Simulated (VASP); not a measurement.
# NaFe2B2 (I4/mmm) in VASP: single point with PBE

Aim: the single point of NaFe2B2 with PBE.

Program: VASP 6.6.1. These are calculated values, not measurements. Logs are shortened: lines on timing, memory, paths and dates and some standing lists are left out, and cuts for length are marked.

## 1. The cell of the first run

It takes space group I4/mmm (No. 139, tetragonal). Conventional cell: a = 3.464 Å, b = 3.464 Å, c = 9.251 Å, α = 90.00°, β = 90.00°, γ = 90.00°. Within 2.8 Å of B (site symmetry 4mm) lie 4 Fe at 2.10 Å and 1 B at 2.26 Å and 4 Na at 2.70 Å. Fe (site symmetry -4m2) has 4 B at 2.10 Å and 4 Fe at 2.45 Å and 4 Na at 2.89 Å within 2.9 Å. Na (site symmetry 4/mmm) has 10 B at 2.70 to 3.50 Å and 8 Fe at 2.89 Å and 4 Na at 3.46 Å within 3.6 Å.

## 2. Single point, PBE

File POSCAR:

```
NaFe2B2
1.0
    0.0000000000      3.4640650000      0.0000000000
    3.4640650000      0.0000000000      0.0000000000
    1.7320330000      1.7320330000     -4.6254880000
B Fe Na
2 2 1
Direct
    0.3780000000      0.3780000000      0.2440000000
    0.6220000000      0.6220000000      0.7560000000
    0.7500000000      0.2500000000      0.5000000000
    0.2500000000      0.7500000000      0.5000000000
    0.0000000000      0.0000000000      0.0000000000
```

File INCAR.step1:

```
PREC     = Accurate       # precision mode
ENCUT    = 520            # plane-wave cutoff, eV
EDIFF    = 1E-6           # SCF threshold, eV
ISMEAR   = -1             # smearing method
SIGMA    = 0.1            # smearing width, eV
LREAL    = False          # projectors in reciprocal space
LASPH    = True           # aspherical terms in the spheres
NELM     = 60             # most SCF steps
ALGO     = Normal         # electronic algorithm
ISIF     = 2              # what is computed and relaxed
LWAVE    = False          # write WAVECAR
LCHARG   = True           # write CHGCAR
LMAXMIX  = 4              # l up to which the mixer works
GGA      = PE             # functional
NBANDS   = 22             # bands
```

File KPOINTS.step1:

```
regular mesh
0
Gamma
  10 10 10
```

File INCAR.step2:

```
PREC     = Accurate       # precision mode
ENCUT    = 520            # plane-wave cutoff, eV
EDIFF    = 1E-6           # SCF threshold, eV
ISMEAR   = -5             # smearing method
SIGMA    = 0.1            # smearing width, eV
LREAL    = False          # projectors in reciprocal space
LASPH    = True           # aspherical terms in the spheres
NELM     = 60             # most SCF steps
ALGO     = Normal         # electronic algorithm
ISIF     = 2              # what is computed and relaxed
LWAVE    = False          # write WAVECAR
LCHARG   = False          # write CHGCAR
LMAXMIX  = 4              # l up to which the mixer works
GGA      = PE             # functional
LORBIT   = 10             # projections on sites
NBANDS   = 22             # bands
NEDOS    = 2001           # points of the DOS
ICHARG   = 11             # starting density
```

File KPOINTS.step2:

```
regular mesh
0
Gamma
  15 15 15
```

Potentials or basis: VASP PAW PBE potentials, release 64 (B, Fe, Na_pv).

On the command line:

```
$ cat potpaw_PBE.64/B/POTCAR potpaw_PBE.64/Fe/POTCAR potpaw_PBE.64/Na_pv/POTCAR > POTCAR
$ cp INCAR.step1 INCAR
$ cp KPOINTS.step1 KPOINTS
$ mpirun -np 1 vasp_std > vasp.out
$ cp INCAR.step2 INCAR
$ cp KPOINTS.step2 KPOINTS
$ mpirun -np 1 vasp_std > vasp.out
```

OUTCAR:

```text
PREC = Accurate
   ENCUT = 520
   EDIFF = 1E-6
   ISMEAR = -5
   LREAL = False
   LASPH = True
   NELM = 60
   ISIF = 2
   GGA = PE
   LORBIT = 10
   ICHARG = 11

 ion  position               nearest neighbor table
   1  0.378  0.378  0.244-   4 2.10   3 2.10   3 2.10   4 2.10
   2  0.622  0.622  0.756-   4 2.10   3 2.10   3 2.10   4 2.10
   3  0.750  0.250  0.500-   1 2.10   2 2.10   2 2.10   1 2.10   4 2.45   4 2.45   4 2.45   4 2.45
                             5 2.89   5 2.89   5 2.89   5 2.89
   4  0.250  0.750  0.500-   1 2.10   2 2.10   2 2.10   1 2.10   3 2.45   3 2.45   3 2.45   3 2.45
                             5 2.89   5 2.89   5 2.89   5 2.89
   5  0.000  0.000  0.000-   3 2.89   4 2.89   3 2.89   4 2.89   3 2.89   4 2.89   3 2.89   4 2.89

  LATTYP: Found a body centered tetragonal cell.
 ALAT       =     3.4640650000
 C/A-ratio  =     2.6705549694

  Lattice vectors:

 A1 = (  -1.7320330000,   1.7320320000,   4.6254880000)
 A2 = (   1.7320320000,  -1.7320330000,   4.6254880000)
 A3 = (   1.7320330000,   1.7320330000,  -4.6254880000)

Analysis of symmetry for initial positions (statically):
=====================================================================
 Subroutine PRICEL returns:
 Original cell was already a primitive cell.

 Routine SETGRP: Setting up the symmetry group for a
 body centered tetragonal supercell.

 Subroutine GETGRP returns: Found 16 space group operations
 (whereof 16 operations were pure point group operations)
 out of a pool of 16 trial point group operations.

The static configuration has the point symmetry D_4h.

Analysis of symmetry for dynamics (positions and initial velocities):
=====================================================================
 Subroutine PRICEL returns:
 Original cell was already a primitive cell.

 Routine SETGRP: Setting up the symmetry group for a
 body centered tetragonal supercell.

 Subroutine GETGRP returns: Found 16 space group operations
 (whereof 16 operations were pure point group operations)
 out of a pool of 16 trial point group operations.

The dynamic configuration has the point symmetry D_4h.

 Subroutine INISYM returns: Found 16 space group operations
 (whereof 16 operations are pure point group operations),
 and found     1 'primitive' translations

----------------------------------------------------------------------------------------

                                     Primitive cell

  volume of cell :      55.5047

  direct lattice vectors                    reciprocal lattice vectors
     0.000000000  3.464065000  0.000000000     0.000000000  0.288678186  0.108096734
     3.464065000  0.000000000  0.000000000     0.288678186  0.000000000  0.108096734
     1.732033000  1.732033000 -4.625488000     0.000000000  0.000000000 -0.216193405

  length of vectors
     3.464065000  3.464065000  5.234024825     0.308253141  0.308253141  0.216193405

  position of ions in fractional coordinates (direct lattice)
     0.378000000  0.378000000  0.244000000
     0.622000000  0.622000000  0.756000000
     0.750000000  0.250000000  0.500000000
     0.250000000  0.750000000  0.500000000
     0.000000000  0.000000000  0.000000000

  ion indices of the primitive-cell ions
   primitive index   ion index
                 1           1
                 2           2
                 3           3
                 4           4
                 5           5

----------------------------------------------------------------------------------------

 KPOINTS: regular mesh

Automatic generation of k-mesh.
 Grid dimensions read from file:
 generate k-points for:   15   15   15

 Generating k-lattice:

  Cartesian coordinates                     Fractional coordinates (reciprocal lattice)
     0.000000000  0.019245212  0.007206449     0.066666667  0.000000000  0.000000000
     0.019245212  0.000000000  0.007206449     0.000000000  0.066666667  0.000000000
     0.000000000  0.000000000 -0.014412894     0.000000000  0.000000000  0.066666667

  Length of vectors
     0.020550209  0.020550209  0.014412894

  Shift w.r.t. Gamma in fractional coordinates (k-lattice)
     0.000000000  0.000000000  0.000000000

 TETIRR: Found   9700 inequivalent tetrahedra from    20250

 Subroutine IBZKPT returns following result:
 ===========================================

 Found    288 irreducible k-points:

 Following reciprocal coordinates:
            Coordinates               Weight
  0.000000  0.000000  0.000000      1.000000
  0.066667  0.000000  0.000000      8.000000
  0.133333  0.000000  0.000000      8.000000
  0.200000  0.000000  0.000000      8.000000
  0.266667  0.000000  0.000000      8.000000
  0.333333  0.000000  0.000000      8.000000
[... 16 lines left out ...]
  0.133333  0.133333  0.000000      8.000000
  0.200000  0.133333  0.000000     16.000000
 [... further k-points ...]
   k-points           NKPTS =    288   k-points in BZ     NKDIM =    288   number of bands    NBANDS=     22
   number of dos      NEDOS =   2001   number of ions     NIONS =      5
   total plane-waves  NPLWV =  31360
   dimension x,y,z NGX =    28 NGY =   28 NGZ =   40
   dimension x,y,z NGXF=    56 NGYF=   56 NGZF=   80
   ions per type =               2   2   1
   NGX,Y,Z   is equivalent  to a cutoff of  13.44, 13.44, 12.71 a.u.
   NGXF,Y,Z  is equivalent  to a cutoff of  26.88, 26.88, 25.41 a.u.
 SYSTEM =  unknown system
   PREC   = accura    normal or accurate (medium, high low for compatibility)
   ISTART =      0    job   : 0-new  1-cont  2-samecut
   ICHARG =     11    charge: 1-file 2-atom 10-const
   ISPIN  =      1    spin polarized calculation?
   LNONCOLLINEAR =      F non collinear calculations
   LSORBIT =      F    spin-orbit coupling
   LASPH  =      T    aspherical Exc in radial PAW
   ENCUT  =  520.0 eV  38.22 Ry    6.18 a.u.   6.44  6.44  9.73*2*pi/ulx,y,z
   NELM   =     60;   NELMIN=  2; NELMDL=  0     # of ELM steps
   EDIFF  = 0.1E-05   stopping-criterion for ELM
   LREAL  =      F    real-space projection
   EDIFFG = 0.1E-04   stopping-criterion for IOM
   NSW    =      0    number of steps for IOM
   IBRION =     -1    ionic relax: 0-MD 1-quasi-New 2-CG
   NFREE  =      0    steps in history (QN), initial steepest desc. (CG)
   ISIF   =      2    stress and relaxation
   ISYM   =      2    0-nonsym 1-usesym 2-fastsym
   POTIM  = 0.5000    time-step for ionic-motion
   TEBEG  =    0.0;   TEEND  =   0.0 temperature during run
   PSTRESS=    0.0 pullay stress
   NELECT =      29.0000    total number of electrons
   NUPDOWN=      -1.0000    fix difference up-down
   EMIN   =  10.00;   EMAX   =-10.00  energy-range for DOS
   EFERMI =   0.00;   METHOD = LEGACY
   ISMEAR =    -5;   SIGMA  =   0.10  broadening in eV -4-tet -1-fermi 0-gaus
   EFERMI_NEDOS =   21; number of points for ismear=-14 and -15
   IALGO  =     38    algorithm
   IMIX   =      4    mixing-type and parameters
     AMIX     =   0.40;   BMIX     =  1.00
     AMIX_MAG =   1.60;   BMIX_MAG =  1.00
  volume/ion in A,a.u.               =      11.10        74.91
  Fermi-wavevector in a.u.,A,eV,Ry     =   1.318553  2.491704 23.654848  1.738582
  Thomas-Fermi vector in A             =   2.448515
   LORBIT       =     10    0 simple, 1 ext, 2 COOP (PROOUT), +10 PAW based schemes
   GGA     = PE    functional components
   LHFCALC =     F    Hartree Fock is set to
   AEXX    =    0.0000 exact exchange contribution
   IVDW    =     0    specifies the selected vdW correction
   LEPSILON=     F    determine dielectric tensor
   LRPA    =     F    only Hartree local field effects (RPA)
 non-spin polarized calculation
 Fermi weights with tetrahedron method with Bloechl corrections
  energy-cutoff  :      520.00
  volume of cell :       55.50
 maximum number of plane-waves:      1523
 NGX is ok and might be reduce to    28

 number of electron      29.0000005 magnetization

 Free energy of the ion-electron system (eV)
  ---------------------------------------------------
  ext. energy  EPLUGINS =         0.00000000
  ---------------------------------------------------
  free energy    TOTEN  =       -29.73520604 eV

  energy without entropy =      -29.73520604  energy(sigma->0) =      -29.73520604

 E-fermi :   3.9835     XC(G=0): -11.4070

 val. band max:        3.9985072758   @ k =  -0.3333   0.0667   0.0000
 cond. band min:       3.9782084237   @ k =  -0.3333   0.0000   0.0667
 fundamental gap:     -0.0202988521
 Fermi energy:         3.9834740435

 k-point     1 :       0.0000    0.0000    0.0000
  band No.  band energies     occupation
      1     -18.3569      2.00000
      2     -18.3249      2.00000
      3     -18.3249      2.00000
      4      -5.4746      2.00000
      5      -1.8490      2.00000
      6      -0.3894      2.00000
[... 14 lines left out ...]
     21      11.4159      0.00000
     22      11.8463      0.00000

 k-point     2 :       0.0667    0.0000    0.0000
  band No.  band energies     occupation
      1     -18.3566      2.00000
      2     -18.3276      2.00000
      3     -18.3246      2.00000
      4      -5.4182      2.00000
      5      -1.8504      2.00000
      6      -0.3472      2.00000
[... 14 lines left out ...]
     21      11.6529      0.00000
     22      11.9944      0.00000
[... 523 lines left out ...]
     21      11.7984      0.00000
     22      12.7584      0.00000

 k-point    24 :       0.2000    0.1333    0.0000
  band No.  band energies     occupation
      1     -18.3546      2.00000
      2     -18.3444      2.00000
      3     -18.3321      2.00000
      4      -4.7005      2.00000
      5      -1.9943      2.00000
      6       0.1020      2.00000
[... 14 lines left out ...]
     21      11.5088      0.00000
     22      12.9838      0.00000

 [... further k-points ...]

------------------------ aborting loop because EDIFF is reached ----------------------------------------

  FORCE on cell =-STRESS in cart. coord.  units (eV):
  Direction    XX          YY          ZZ          XY          YZ          ZX
  --------------------------------------------------------------------------------------
  -------------------------------------------------------------------------------------
  Total       -2.4576724     -2.4576724     -3.9085112     -0.0000000      0.0000004      0.0000004
  in kB      -70.9422495    -70.9422495   -112.8216176     -0.0000000      0.0000122      0.0000122
  external PRESSURE =     -84.9020388 kB  Pullay stress =       0.0000000 kB

 VOLUME and BASIS-vectors are now :
 -----------------------------------------------------------------------------
  energy-cutoff  :      520.00
  volume of cell :       55.50
      direct lattice vectors                 reciprocal lattice vectors
     0.000000000  3.464065000  0.000000000     0.000000000  0.288678186  0.108096734
     3.464065000  0.000000000  0.000000000     0.288678186  0.000000000  0.108096734
     1.732033000  1.732033000 -4.625488000     0.000000000  0.000000000 -0.216193405

 POSITION                                       TOTAL-FORCE (eV/Angst)
 -----------------------------------------------------------------------------------
      1.73203      1.73203     -1.12862         0.000000      0.000000     -0.619032
      3.46407      3.46407     -3.49687        -0.000000     -0.000000      0.619032
      1.73203      3.46407     -2.31274        -0.000000     -0.000000      0.000000
      3.46407      1.73203     -2.31274         0.000000      0.000000      0.000000
      0.00000      0.00000      0.00000        -0.000000     -0.000000      0.000000
 -----------------------------------------------------------------------------------
    total drift:                               -0.000000      0.000000      0.000000

  FREE ENERGIE OF THE ION-ELECTRON SYSTEM (eV)
  ---------------------------------------------------
  free  energy   TOTEN  =       -29.7352060381 eV

  energy  without entropy=      -29.7352060381  energy(sigma->0) =      -29.73520604

 total charge

# of ion       s       p       d       tot
------------------------------------------
    1        0.717   1.009   0.000   1.726
    2        0.717   1.009   0.000   1.726
    3        0.513   0.598   6.366   7.477
    4        0.513   0.598   6.366   7.477
    5        0.096   6.029   0.000   6.125
--------------------------------------------------
tot          2.555   9.243  12.733  24.532
```

Run time: 2.2 min. Hardware: 1 thread of Intel Xeon 6975P-C (Granite Rapids), shared host; peak memory 0.45 GiB.

What came out:

| Item | Value |
| --- | --- |
| Valence electrons inside the program's atomic spheres | B 1.73; Fe 7.48; Na 6.12 |

Caveat: the run has no spin polarisation; tetrahedron occupations give inexact forces and stress in metals.
